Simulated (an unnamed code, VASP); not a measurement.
**MgSe in VASP and in the unnamed code**

```xyz
2
Lattice="0.0000 2.9388 2.9963 2.9388 0.0000 2.9963 2.9388 2.9388 0.0000" Properties=species:S:1:pos:R:3 pbc="T T T"
Mg    0.0000    0.0000    0.0000
Se    1.4694    1.4694    1.4982
```

Change from the starting cell: strained cell.

Alike in both runs: functional PBEsol; k mesh 6 × 6 × 6; occupations gaussian, width 0.02 eV; no spin polarisation.

The unnamed code relaxed the structure, and its values are those at the end. VASP's run is a single point on that final structure, the one shown.

|  | VASP | unnamed code |
| --- | --- | --- |
| version | VASP 6.6.1 | unnamed code |
| potentials or method | VASP PAW PBE potentials, release 64 (Mg, Se), cutoff 600 eV | scalar-relativistic, plane waves, PAW |
| valence electrons in the cell | 8 | 26 |

|  | VASP | unnamed code | unnamed code less VASP |
| --- | --- | --- | --- |
| gap on the k mesh at the Fermi level (eV) | 2.55 | 2.54 | -0.003 |
| least direct gap on the mesh (eV) | 2.55 | 2.54 | -0.003 |
| pressure (GPa) | 0.5 | 0.5 | -0.01 |

VASP's potentials were made for PBE, not for PBEsol, and the unnamed code warns of the same on its side. The functional is the same, so the differences come from potentials, cutoffs and numerics. VASP's potentials hold 8 valence electrons a cell and the unnamed code's 26, so a difference there can come from the potentials and not from the codes. The unnamed code's warnings: stress scf threshold loose.

Cost of the runs:

- unnamed code: 4.7 s of wall time on 3 threads of an Intel Xeon at 2.6 GHz (Ice Lake), started by `dft run input.yaml --threads 3 --pin off --max-ram 6144MiB --backend cpu --events-out ev --progress --plain --runs-dir out`.

Each run was timed once on a host shared with other jobs, which can slow it. The unnamed code's time covers its whole relaxation. The unnamed code was a development build. These times show the scale of the cost.
